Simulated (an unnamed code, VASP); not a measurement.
**One calculation of ZrO2, two programs**

```
O Zr
1.0
     3.61741    0.00000    0.00000
    -1.80871    3.13277    0.00000
     0.00000    0.00000   25.33762
O Zr
8 4
Cartesian
  0.0000 0.0000 7.4913
  0.0000 2.0885 9.0221
  1.8087 1.0443 10.4333
  0.0000 0.0000 11.9158
  0.0000 2.0885 13.4218
  1.8087 1.0443 14.9043
  0.0000 0.0000 16.3155
  0.0000 2.0885 17.8464
  1.8087 1.0443 8.2828
  0.0000 2.0885 11.1800
  0.0000 0.0000 14.1577
  1.8087 1.0443 17.0548
```

Alike in both runs: functional PBE; k mesh 9 × 9 × 1; occupations gaussian, width 0.05 eV; no spin polarisation.

The unnamed code relaxed the structure, and its values are those at the end. VASP's run is a single point on that final structure, the one shown.

|  | VASP | unnamed code |
| --- | --- | --- |
| version | VASP 6.6.1 | unnamed code |
| potentials or method | VASP PAW PBE potentials, release 64 (O, Zr_sv), cutoff 520 eV | scalar-relativistic, plane waves, PAW |
| valence electrons in the cell | 96 | 96 |

VASP gave:

```
gap on the k mesh at the Fermi level (eV) : 3.54
least direct gap on the mesh (eV)         : 3.86
rms of the force components (eV/Å)        : 0.007
```

Estimate the unnamed code's values.

gap on the k mesh at the Fermi level (eV): 3.55; least direct gap on the mesh (eV): 3.87; rms of the force components (eV/Å): 0.003.

The unnamed code's warnings: xc potential rough in thin density.

How long it took:

|  | unnamed code | VASP |
| --- | --- | --- |
| wall time | 117 s | not given |
| run on | 1 thread | 1 core |
| processor | Intel Xeon Platinum 8488C (Sapphire Rapids) | Intel Xeon 8259CL |
| launch command | `dft run input.yaml --threads 1 --pin off --max-ram 2560MiB --backend cpu --events-out ev --progress --plain --runs-dir out` | `mpirun -np 1 vasp_std > vasp.out` |

Each run was timed once on a host shared with other jobs, which can slow it. The unnamed code's time covers its whole relaxation, of 5 steps. The unnamed code was a development build.
